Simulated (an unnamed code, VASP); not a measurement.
**Two plane-wave programs on TiAl**

```xyz
2
Lattice="3.1802 0.0000 0.0000 0.0000 3.1802 0.0000 0.0000 0.0000 3.1802" Properties=species:S:1:pos:R:3 pbc="T T T"
Al    0.0000    0.0000    0.0000
Ti    1.5901    1.5901    1.5901
```

Alike in both runs: functional PBE; k mesh 6 × 6 × 6; occupations gaussian, width 0.1 eV; no spin polarisation.

The unnamed code relaxed the structure, and its values are those at the end. VASP's run is a single point on that final structure, the one shown.

|  | VASP | unnamed code |
| --- | --- | --- |
| version | VASP 6.6.1 | unnamed code |
| potentials or method | VASP PAW PBE potentials, release 64 (Al, Ti_sv) | scalar-relativistic, plane waves, PAW |
| plane-wave cutoff (eV) | 500 | 420 |
| valence electrons in the cell | 15 | 15 |

```csv
,VASP,unnamed code,unnamed code less VASP
gap on the k mesh at the Fermi level (eV),none,none,-
pressure (GPa),0.4,0.5,+0.06
```

A gap of «none» marks a metal or a gap that the smearing closes. With one functional, cell and mesh, what is left measures potentials, basis and numerics.

Cost of the runs:

|  | unnamed code | VASP |
| --- | --- | --- |
| wall time | 5.8 s | not given |
| run on | 2 threads | 1 core |
| processor | Intel Xeon at 2.5 GHz (Skylake/Cascade Lake) | Intel Xeon 8259CL |
| launch command | `dft run input.yaml --threads 2 --pin off --max-ram 5120MiB --backend cpu --events-out ev --progress --plain --runs-dir out` | `mpirun -np 1 vasp_std > vasp.out` |

Each time is that of a single run on a host shared with other jobs, which can slow it. The unnamed code's time covers its whole relaxation, of 3 steps. The unnamed code was a development build.
